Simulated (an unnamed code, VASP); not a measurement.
## LiSb3: VASP beside the unnamed code

INCAR

```
  ALGO = Normal
  EDIFF = 1E-6
  ENCUT = 750
  GGA = PE
  GGA_COMPAT = F
  ISIF = 2
  ISMEAR = -1
  LASPH = T
  LCHARG = T
  LELF = T
  LREAL = F
  LVHAR = T
  LWAVE = F
  NBANDS = 17
  NELM = 120
  PREC = Accurate
  SIGMA = 0.1
```

The input KPOINTS:

```
k-points
0
Gamma
  6 6 6
```

File POSCAR:

```
LiSb3
1.0
    4.6810210000      0.0000000000      0.0000000000
    0.0000000000      4.6810210000      0.0000000000
    0.0000000000      0.0000000000      4.6810210000
Li Sb
1 3
Direct
    0.0000000000      0.0000000000      0.0000000000
    0.5000000000      0.0000000000      0.5000000000
    0.0000000000      0.5000000000      0.5000000000
    0.5000000000      0.5000000000      0.0000000000
```

Input for the unnamed code:

```yaml
crystal:
  lattice:
    - [4.681021, 0.0, 0.0]
    - [0.0, 4.681021, 0.0]
    - [0.0, 0.0, 4.681021]
  atoms:
    - { symbol: Li, position: [0.0, 0.0, 0.0] }
    - { symbol: Sb, position: [0.5, 0.0, 0.5] }
    - { symbol: Sb, position: [0.0, 0.5, 0.5] }
    - { symbol: Sb, position: [0.5, 0.5, 0.0] }
basis:
  ecutwfc: 420.0
kpoints:
  mp_grid:
    grid: [6, 6, 6]
hamiltonian:
  xc: pbe
scf:
  occupations:
    method: fermi_dirac
    width: 0.1
output:
  stress: true
```

Alike in both runs: task single point; functional PBE; k mesh 6 × 6 × 6; occupations fermi-dirac, width 0.1 eV; no spin polarisation.

```csv
,VASP,unnamed code
version,VASP 6.6.1,unnamed code
potentials or method,"VASP PAW PBE potentials, release 64 (Li_sv, Sb), cutoff 750 eV","plane waves, PAW"
valence electrons in the cell,18,48
```

|  | VASP | unnamed code | unnamed code less VASP |
| --- | --- | --- | --- |
| pressure (GPa) | 0.2 | 0.2 | +0.05 |

The functional is the same, so the differences come from potentials, cutoffs and numerics. VASP's potentials hold 18 valence electrons a cell and the unnamed code's 48, so a difference there can come from the potentials and not from the codes.

Neither program's run includes spin-orbit coupling.

Time and hardware:

- unnamed code: 2.3 s of wall time on 1 thread of an Intel Xeon at 2.3 GHz.

Each run was timed once on a shared host, so it is rough. A time includes anything else that the run computed. The unnamed code was a development build. These times show the scale of the cost.
